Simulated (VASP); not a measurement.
Here is a VASP 6.6.1 calculation.

File INCAR:

```
SYSTEM = PbS
PREC = Accurate ; ENCUT = 500
EDIFF = 1E-7 ; ISMEAR = -1
SIGMA = 0.02 ; LREAL = .False.
LASPH = .True. ; NELM = 120
ALGO = Normal ; ISIF = 8
LWAVE = .False. ; LCHARG = .False.
IBRION = 2 ; NSW = 50
EDIFFG = -0.03 ; GGA_COMPAT = .False.
NELMIN = 4
```

KPOINTS

```
Automatic mesh
0
Gamma
  4 4 4
  0 0 0
```

POSCAR

```
PbS
1.0
    5.9300000000      0.0000000000      0.0000000000
    0.0000000000      5.9300000000      0.0000000000
    0.0000000000      0.0000000000      5.9300000000
S Pb
4 4
Direct
    0.0000000000      0.0000000000      0.0000000000
    0.0000000000      0.5000000000      0.5000000000
    0.5000000000      0.0000000000      0.5000000000
    0.5000000000      0.5000000000      0.0000000000
    0.5000000000      0.5000000000      0.5000000000
    0.0000000000      0.0000000000      0.5000000000
    0.0000000000      0.5000000000      0.0000000000
    0.5000000000      0.0000000000      0.0000000000
```

Potentials or basis: VASP PAW LDA potentials, release 64 (S, Pb_d).

Launch:

```sh
$ cat potpaw_LDA.64/S/POTCAR potpaw_LDA.64/Pb_d/POTCAR > POTCAR
$ mpirun -np 1 vasp_std > vasp.out
```

Problem. What does it give for the space group after relaxing (to 0.1 Å)?

Solution. Fm-3m (No. 225).

Problem. What does it give for the relaxed volume?

Solution. 25.02 Å³/atom.

Problem. Estimate the relaxed cell.

Solution. a = 5.849 Å, b = 5.849 Å, c = 5.849 Å, α = 90.00°, β = 90.00°, γ = 90.00°.

Final structure:
```
S Pb
1.0
     5.84928    0.00000    0.00000
     0.00000    5.84928    0.00000
     0.00000    0.00000    5.84928
S Pb
4 4
Direct
  0.00000 0.00000 0.00000
  0.00000 0.50000 0.50000
  0.50000 0.00000 0.50000
  0.50000 0.50000 0.00000
  0.50000 0.50000 0.50000
  0.00000 0.00000 0.50000
  0.00000 0.50000 0.00000
  0.50000 0.00000 0.00000
```

Timing: the LDA cell relaxation behind this (8 atoms in its input) took 5 min of wall time on one MPI rank of virtual AMD Turin. The host was shared with other jobs, which can slow a run.
